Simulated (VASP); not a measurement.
# AlN: single point with PBE+D3(BJ)

System: AlN, a slab with vacuum.

```
Al N
1.0
     3.12108    0.00000    0.00000
    -1.56054    2.70294    0.00000
     0.00000    0.00000   17.50000
Al N
2 2
Direct
  0.33333 0.66667 0.25714
  0.33333 0.66667 0.49143
  0.66667 0.33333 0.25714
  0.00000 0.00000 0.49143
```

* Program: VASP 6.6.1
* Task: single point
* Functional: PBE
* Dispersion: D3(BJ)
* Potentials or basis: VASP PAW PBE potentials, release 64 (Al, N)
* Cutoff: 520 eV
* k mesh: 9 × 9 × 1
* Occupations: gaussian, width 0.05 eV
* Spin: no spin polarisation
* Dipole correction: yes
* Further INCAR settings: ALGO = Normal; EDIFF = 1e-06; NBANDS = 16; NELMDL = -8

- Largest force: 0.080 eV/Å
- Band gap on the k mesh: 2.52 eV (least direct gap 3.22 eV)
- Dispersion energy per atom: -0.121 eV

Forces on the atoms (eV/Å):
```
Al   0.000  0.000  0.080
Al   0.000  0.000 -0.080
N    0.000  0.000 -0.008
N    0.000  0.000  0.008
```

Levels at points of the mesh, in eV from the valence-band top:
```tsv
k point	band 4	band 5	band 6	band 7	band 8	band 9	band 10	band 11	band 12	band 13
(0.00, 0.00, 0.00)	-1.93	-0.71	-0.71	-0.70	-0.70	2.52	3.76	4.99	5.93	6.29
```

Wall time 46 s on 1 thread of Intel(R) Xeon(R) Processor (Emerald Rapids), with other jobs on the host, peak memory 0.27 GiB.
